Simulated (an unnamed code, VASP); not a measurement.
## One calculation of InP, two programs

```
In P
1.0
     0.05710    2.88355    2.88355
     2.88355    0.05710    2.88355
     2.88355    2.88355    0.05710
In P
1 1
Cartesian
  0.0000 0.0000 0.0000
  2.9121 2.9121 2.9121
```

Change from the starting cell: equal xy, yz and zx shear strains of +2 %.

Alike in both runs: task single point; functional PBE; k mesh 11 × 11 × 11; occupations fermi-dirac, width 0.03 eV; no spin polarisation.

|  | VASP | unnamed code |
| --- | --- | --- |
| version | VASP 6.6.1 | unnamed code |
| potentials or method | VASP PAW PBE potentials, release 64 (In_d, P), cutoff 520 eV | all-electron LAPW, scalar-relativistic |

|  | VASP | unnamed code | unnamed code less VASP |
| --- | --- | --- | --- |
| pressure (GPa) | -5.4 | -5.3 | +0.05 |
| traceless stress, the component that is largest in VASP (GPa) | -0.61 | -0.61 | +0.001 |

The unnamed code ran all-electron here, and VASP with PAW potentials.

Run times:

|  | VASP | unnamed code |
| --- | --- | --- |
| wall time | not given | 17 s |
| run on | 1 core | 1 thread |
| processor | Intel Xeon 6975P-C (Granite Rapids) | Intel Xeon 6975P-C (Granite Rapids) |
| launch command | `mpirun -np 1 vasp_std > vasp.out` | `dft run input.yaml --threads 1 --pin off --max-ram 3072MiB --backend cpu --events-out ev --progress --plain --runs-dir out` |

Each run was timed once on a host shared with other jobs, which can slow it. A time includes anything else that the run computed. The unnamed code was a development build. These times show the scale of the cost.
